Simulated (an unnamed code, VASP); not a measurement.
# Y: VASP beside the unnamed code

INCAR

```
ALGO     = Normal         # electronic algorithm
EDIFF    = 1E-7           # SCF threshold, eV
EDIFFG   = -0.005         # ionic threshold
ENCUT    = 500            # plane-wave cutoff, eV
GGA      = PE             # functional
GGA_COMPAT= F            
IBRION   = 2              # ionic algorithm
ISIF     = 3              # what is computed and relaxed
ISMEAR   = -1             # smearing method
LASPH    = T              # aspherical terms in the spheres
LCHARG   = F              # write CHGCAR
LMAXMIX  = 4              # l up to which the mixer works
LORBIT   = 11             # projections on sites
LORBMOM  = T            
LREAL    = F              # projectors in reciprocal space
LSORBIT  = T              # spin-orbit coupling
LWAVE    = F              # write WAVECAR
MAGMOM   = 0 0 0          # initial moments
NELM     = 200            # most SCF steps
NELMIN   = 4            
NSW      = 45             # ionic steps
PREC     = Accurate       # precision mode
SIGMA    = 0.05           # smearing width, eV
```

File KPOINTS:

```
k-points
0
Gamma
  14 14 14
```

File POSCAR:

```
Y
1.0
    0.0000000000      2.5318577058      2.5318577058
    2.5318577058      0.0000000000      2.5318577058
    2.5318577058      2.5318577058      0.0000000000
Y
1
Direct
    0.0000000000      0.0000000000      0.0000000000
```

Input for the unnamed code:

```yaml
crystal:
  lattice:
    - [0.0, 2.5318577058, 2.5318577058]
    - [2.5318577058, 0.0, 2.5318577058]
    - [2.5318577058, 2.5318577058, 0.0]
  atoms:
    - { symbol: "Y", position: [0.0, 0.0, 0.0] }
kpoints:
  mp_grid: { grid: [14, 14, 14] }
scf:
  occupations: { method: fermi_dirac, width: 0.05 }
hamiltonian:
  xc: pbe
  pseudopotentials: { kind: all_electron, lapw: { basis_error: 0.0005 } }
output:
  forces: true
  stress: true
  eigenvalues: true
  populations: true
relax:
  f_tol: 0.005
  max_steps: 25
  cell: {}
magnetization:
  noncollinear: true
  spin_orbit: true
```

Alike in both runs: task relaxation of cell and atoms; functional PBE; k mesh 14 × 14 × 14; occupations fermi-dirac, width 0.05 eV; non-collinear spin, spin-orbit coupling.

|  | VASP | unnamed code |
| --- | --- | --- |
| version | VASP 6.6.1 | unnamed code |
| potentials or method | VASP PAW PBE potentials, release 64 (Y_sv), cutoff 500 eV | all-electron LAPW |

|  | VASP | unnamed code | unnamed code less VASP |
| --- | --- | --- | --- |
| relaxed volume (Å³/atom) | 32.35 | 32.46 | +0.105 |
| relaxed length of the cell vector where the two differ most in proportion (Å) | 3.577 | 3.581 | +0.0039 |

The unnamed code ran all-electron here, and VASP with PAW potentials.

Run times:

|  | VASP | unnamed code |
| --- | --- | --- |
| wall time | not given | 22 s |
| run on | 1 core | 2 threads |
| processor | Intel Xeon Platinum 8488C (Sapphire Rapids) | Intel Xeon 6975P-C (Granite Rapids) |
| launch command | `mpirun -np 1 vasp_ncl > vasp.out` | `dft run input.yaml --threads 2 --pin off --max-ram 5120MiB --backend cpu --events-out ev --progress --plain --runs-dir out` |

Each run was timed once on a host shared with other jobs, which can slow it. The unnamed code's time covers its whole relaxation, of 2 steps. The unnamed code was a development build.
